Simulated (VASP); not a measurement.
Write the native input for VASP 6.6.1 that does the following.

```
Task                   : single point
Functional             : r2SCAN
Dispersion             : rVV10
Potentials or basis    : VASP PAW PBE potentials, release 64 (Ru_sv)
Cutoff                 : 620 eV
k mesh                 : 11 × 11 × 6
Occupations            : fermi-dirac, width 0.05 eV
Spin                   : no spin polarisation
Dipole correction      : no
Further INCAR settings : ALGO = Normal; EDIFF = 1e-06; NBANDS = 23
```

Ru:

```
CELL_PARAMETERS angstrom
2.74141 0.00000 0.00000
-1.37070 2.37413 0.00000
0.00000 0.00000 4.33825
ATOMIC_POSITIONS crystal
Ru 0.66667 0.33333 0.75000
Ru 0.33333 0.66667 0.25000
```

These files were run (other wordings do the same):

POSCAR

```
Ru
1.0
    2.7414067149      0.0000000000      0.0000000000
   -1.3707033574      2.3741278572      0.0000000000
    0.0000000000      0.0000000000      4.3382472512
Ru
2
Direct
    0.6666666667      0.3333333333      0.7500000000
    0.3333333333      0.6666666667      0.2500000000
```

INCAR.step1

```
SYSTEM = Ru
  PREC = Accurate
  ENCUT = 620
  ISMEAR = -1
  SIGMA = 0.05
  LREAL = .FALSE.
  LASPH = .TRUE.
  NELM = 120
  NBANDS = 23
  GGA = PE
  ALGO = Normal
  EDIFF = 1E-5
  LWAVE = .TRUE.
  LCHARG = .FALSE.
  GGA_COMPAT = .FALSE.
```

INCAR.step2

```
SYSTEM = Ru
  PREC = Accurate
  ENCUT = 620
  EDIFF = 1E-6
  ISMEAR = -1
  SIGMA = 0.05
  LREAL = .FALSE.
  LASPH = .TRUE.
  NELM = 120
  ALGO = Normal
  ISIF = 2
  LWAVE = .FALSE.
  LCHARG = .FALSE.
  METAGGA = R2SCAN
  LMIXTAU = .TRUE.
  LUSE_VDW = .TRUE.
  IVDW_NL = 2
  BPARAM = 11.95
  CPARAM = 0.0093
  NBANDS = 23
  ISTART = 1
  GGA_COMPAT = .FALSE.
```

KPOINTS

```
Automatic mesh
0
G
  11 11 6
  0 0 0
```

Potentials or basis: VASP PAW PBE potentials, release 64 (Ru_sv).

Launch:

```console
$ cat potpaw_PBE.64/Ru_sv/POTCAR > POTCAR
$ cp INCAR.step1 INCAR
$ mpirun -np 1 vasp_std > vasp.out
$ cp INCAR.step2 INCAR
$ mpirun -np 1 vasp_std > vasp.out
```

It gave:

```yaml
Pressure: -15.8 GPa
Band_gap_on_the_k_mesh: zero (bands 16 and 17 overlap by 3.02 eV)
```

Caveat: the cell stands under tension; the PAW data sets were made with another functional, which shifts forces and pressure a little.

Run time: 2.2 min on 1 thread of Intel(R) Xeon(R) Platinum 8259CL CPU @ 2.50GHz (Skylake/Cascade Lake) (shared host), peak memory 0.27 GiB.
